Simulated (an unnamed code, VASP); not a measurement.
## SrO in VASP and in the unnamed code

```
Sr O
1.0
     0.00000    2.58255    2.58255
     2.58255    0.00000    2.58255
     2.58255    2.58255    0.00000
Sr O
1 1
Direct
  0.00000 0.00000 0.00000
  0.50000 0.50000 0.50000
```

Alike in both runs: task single point; functional HSE06; k mesh 4 × 4 × 4; occupations fermi-dirac, width 0.05 eV; no spin polarisation.

|  | VASP | unnamed code |
| --- | --- | --- |
| version | VASP 6.6.1 | unnamed-code development build |
| potentials or method | VASP PAW PBE potentials, release 64 (Sr_sv, O), cutoff 520 eV | plane waves, PAW datasets (generated soft set 1) |
| valence electrons in the cell | 16 | 16 |

The unnamed code gave:

| Property | Result |
| --- | --- |
| gap on the k mesh at the Fermi level (eV) | 4.79 |

Task: Estimate VASP's values.

Result: gap on the k mesh at the Fermi level (eV): 4.74.

With one functional, cell and mesh, what is left measures potentials, basis and numerics. The unnamed code's warnings: stress exchange threshold loose, stress scf threshold loose.

The k mesh is coarse, so the values compare programs but aren't converged.

Command: `mpirun -np 1 vasp_std > vasp.out`.
